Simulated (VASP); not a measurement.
A run of VASP 6.6.1:

The input INCAR:

```
SYSTEM = SiO2
PREC     = Accurate       ! precision mode
ENCUT    = 520            ! plane-wave cutoff, eV
EDIFF    = 1E-7           ! SCF threshold, eV
ISMEAR   = -1             ! smearing method
SIGMA    = 0.02           ! smearing width, eV
LREAL    = .FALSE.        ! projectors in reciprocal space
LASPH    = .TRUE.         ! aspherical terms in the spheres
NELM     = 100            ! most SCF steps
ALGO     = Normal         ! electronic algorithm
ISIF     = 2              ! what is computed and relaxed
LWAVE    = .FALSE.        ! write WAVECAR
LCHARG   = .FALSE.        ! write CHGCAR
GGA      = PE             ! functional
IBRION   = 2              ! ionic algorithm
NSW      = 80             ! ionic steps
EDIFFG   = -0.02          ! ionic threshold
```

KPOINTS

```
Automatic mesh
0
G
  7 7 11
  0 0 0
```

The input POSCAR:

```
SiO2
1.0
    4.1667000000      0.0000000000      0.0000000000
    0.0000000000      4.1667000000      0.0000000000
    0.0000000000      0.0000000000      2.6911450000
Si O
2 4
Direct
    0.0000000000      0.0000000000      0.0000000000
    0.5000000000      0.5000000000      0.5000000000
    0.3052551835      0.3052551835      0.0000000000
    0.1947448165      0.8052551835      0.5000000000
    0.6947448165      0.6947448165      0.0000000000
    0.8052551835      0.1947448165      0.5000000000
```

Potentials or basis: VASP PAW PBE potentials, release 64 (Si, O).

Run with:

```bash
$ cat potpaw_PBE.64/Si/POTCAR potpaw_PBE.64/O/POTCAR > POTCAR
$ mpirun -np 1 vasp_std > vasp.out
```

Hardware: 1 thread of Intel(R) Xeon(R) Processor (Emerald Rapids), with other jobs on the host.

**Question.** Estimate the wall time of this run.

**Answer.** It took 29 s on 1 thread of Intel(R) Xeon(R) Processor (Emerald Rapids), with other jobs on the host, peak memory 0.18 GiB. Counts: scf iterations 14, k points 60, ion steps 1.
